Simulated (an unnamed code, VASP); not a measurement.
Two plane-wave programs on FePt

File INCAR:

```
SYSTEM = FePt
ALGO     = Normal         ! electronic algorithm
EDIFF    = 1E-6           ! SCF threshold, eV
ENCUT    = 520            ! plane-wave cutoff, eV
GGA      = PS             ! functional
ISIF     = 2              ! what is computed and relaxed
ISMEAR   = 0              ! smearing method
ISPIN    = 2              ! spin polarisation
LASPH    = .True.         ! aspherical terms in the spheres
LCHARG   = .True.         ! write CHGCAR
LELF     = .True.         ! ELF
LMAXMIX  = 4              ! l up to which the mixer works
LORBIT   = 11             ! projections on sites
LREAL    = .False.        ! projectors in reciprocal space
LVHAR    = .True.       
LWAVE    = .False.        ! write WAVECAR
MAGMOM   = 3.25 0.45      ! initial moments
NBANDS   = 20             ! bands
NELM     = 150            ! most SCF steps
PREC     = Accurate       ! precision mode
SIGMA    = 0.15           ! smearing width, eV
```

KPOINTS

```
k-points
0
Gamma
  18 18 14
  0 0 0
```

Contents of POSCAR:

```
FePt
1.0
    2.7216540008      0.0000000000      0.0000000000
    0.0000000000      2.7216540008      0.0000000000
    0.0000000000      0.0000000000      3.7000000000
Fe Pt
1 1
Direct
    0.5000000000      0.5000000000      0.5000000000
    0.0000000000      0.0000000000     -0.0540540541
```

Input for the unnamed code:

```yaml
crystal:
  lattice:
    - [2.7216540008, 0.0, 0.0]
    - [0.0, 2.7216540008, 0.0]
    - [0.0, 0.0, 3.7]
  atoms:
    - { symbol: Fe, position: [0.5, 0.5, 0.5], spin: 3.25 }
    - { symbol: Pt, position: [0.0, 0.0, -0.0540540541], spin: 0.45 }
basis:
  ecutwfc: 420
kpoints:
  mp_grid: { grid: [18, 18, 14] }
hamiltonian:
  xc: pbesol
scf:
  occupations: { method: gaussian, width: 0.15 }
output:
  forces: true
  stress: true
  eigenvalues: true
  populations: true
magnetization:
  spin_polarized: true
```

Alike in both runs: task single point; functional PBEsol; k mesh 18 × 18 × 14; occupations gaussian, width 0.15 eV; collinear spin.

|  | VASP | unnamed code |
| --- | --- | --- |
| version | VASP 6.6.1 | unnamed code |
| potentials or method | VASP PAW PBE potentials, release 64 (Fe, Pt) | scalar-relativistic, plane waves, PAW |
| plane-wave cutoff (eV) | 520 | 420 |
| valence electrons in the cell | 18 | 34 |

|  | VASP | unnamed code | unnamed code less VASP |
| --- | --- | --- | --- |
| gap on the k mesh at the Fermi level (eV) | none | none | - |
| pressure (GPa) | -0.5 | -0.2 | +0.27 |
| traceless stress, the component that is largest in VASP (GPa) | 1.67 | 1.67 | +0.001 |
| rms of the force components (eV/Å) | 1.017 | 1.028 | +0.0103 |
| net moment per atom (μB) | 1.62 | 1.62 | +0.002 |
| size of the moment on the site where the two differ most (μB) | 0.35 | 0.40 | +0.054 |

VASP's potentials were made for PBE, not for PBEsol. Site moments also hang on the region over which each program counts them. Atom by atom the forces differ by 0.010 eV/Å (rms over components). A gap of «none» marks a metal or a gap that the smearing closes. VASP's potentials hold 18 valence electrons a cell and the unnamed code's 34, so a difference there can come from the potentials and not from the codes.

Neither program's run includes spin-orbit coupling.

How long it took:

|  | unnamed code | VASP |
| --- | --- | --- |
| wall time | 45 s | not given |
| run on | 1 thread | 1 core |
| processor | Intel Xeon 6975P-C (Granite Rapids) | Intel Xeon 8481C |
| launch command | `dft run input.yaml --threads 1 --pin off --max-ram 2560MiB --backend cpu --events-out ev --progress --plain --runs-dir out` | `mpirun -np 1 vasp_std > vasp.out` |

Each run was timed once on a host shared with other jobs, which can slow it. A time includes anything else that the run computed. The unnamed code was a development build.
